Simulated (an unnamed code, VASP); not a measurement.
# Two plane-wave programs on W

Contents of POSCAR:

```
W
1.0
    0.0000000000      1.9995500000      1.9995500000
    2.0300000000     -0.0304500000      2.0300000000
    2.0300000000      2.0300000000     -0.0304500000
W
1
Direct
    0.0000000000      0.0000000000      0.0000000000
```

The input INCAR.step1:

```
PREC = Accurate
ENCUT = 520
ISMEAR = 0
SIGMA = 0.15
LREAL = False
LASPH = True
NELM = 60
NBANDS = 13
GGA = PE
ALGO = Normal
EDIFF = 1E-4
LWAVE = True
LCHARG = False
```

The input INCAR.step2:

```
PREC = Accurate
ENCUT = 520
EDIFF = 1E-6
ISMEAR = 0
SIGMA = 0.15
LREAL = False
LASPH = True
NELM = 60
ALGO = Normal
ISIF = 2
LWAVE = False
LCHARG = False
METAGGA = R2SCAN
LMIXTAU = True
NBANDS = 13
ISTART = 1
```

File KPOINTS:

```
Automatic mesh
0
Gamma
  20 20 20
```

Input for the unnamed code:

```yaml
crystal:
  lattice:
    - [0.0, 1.99955, 1.99955]
    - [2.03, -0.03045, 2.03]
    - [2.03, 2.03, -0.03045]
  atoms:
    - { symbol: W, position: [0.0, 0.0, 0.0] }
basis:
  ecutwfc: 500
kpoints:
  mp_grid: { grid: [20, 20, 20] }
hamiltonian:
  xc: r2scan
scf:
  occupations: { method: gaussian, width: 0.15 }
output:
  forces: true
  stress: true
  eigenvalues: true
```

Change from the starting cell: strain -0.0300 x Voigt [0, 0, 0, 1, 0, 0], atoms carried along.

Alike in both runs: task single point; functional r2SCAN; k mesh 20 × 20 × 20; occupations gaussian, width 0.15 eV; no spin polarisation.

```csv
,VASP,unnamed code
version,VASP 6.6.1,unnamed code
potentials or method,"VASP PAW PBE potentials, release 64 (W_sv)","scalar-relativistic, plane waves, PAW"
plane-wave cutoff (eV),520,500
valence electrons in the cell,14,14
```

|  | VASP | unnamed code | unnamed code less VASP |
| --- | --- | --- | --- |
| gap on the k mesh at the Fermi level (eV) | none | none | - |
| pressure (GPa) | -7.6 | -8.6 | -0.98 |
| traceless stress, the component that is largest in VASP (GPa) | -5.26 | -5.17 | +0.085 |

VASP's potentials were made for PBE, not for r2SCAN. A gap of «none» marks a metal or a gap that the smearing closes. The functional is the same, so the differences come from potentials, cutoffs and numerics.

Neither program's run includes spin-orbit coupling.

Run times:

- unnamed code: 12 s of wall time on 1 thread of an Intel Xeon 6975P-C (Granite Rapids), started by `dft run input.yaml --threads 1 --pin off --max-ram 2560MiB --backend cpu --events-out ev --progress --plain --runs-dir out`.

Each time is that of a single run on a host shared with other jobs, which can slow it. A time includes anything else that the run computed. The unnamed code was a development build. These times show the scale of the cost.
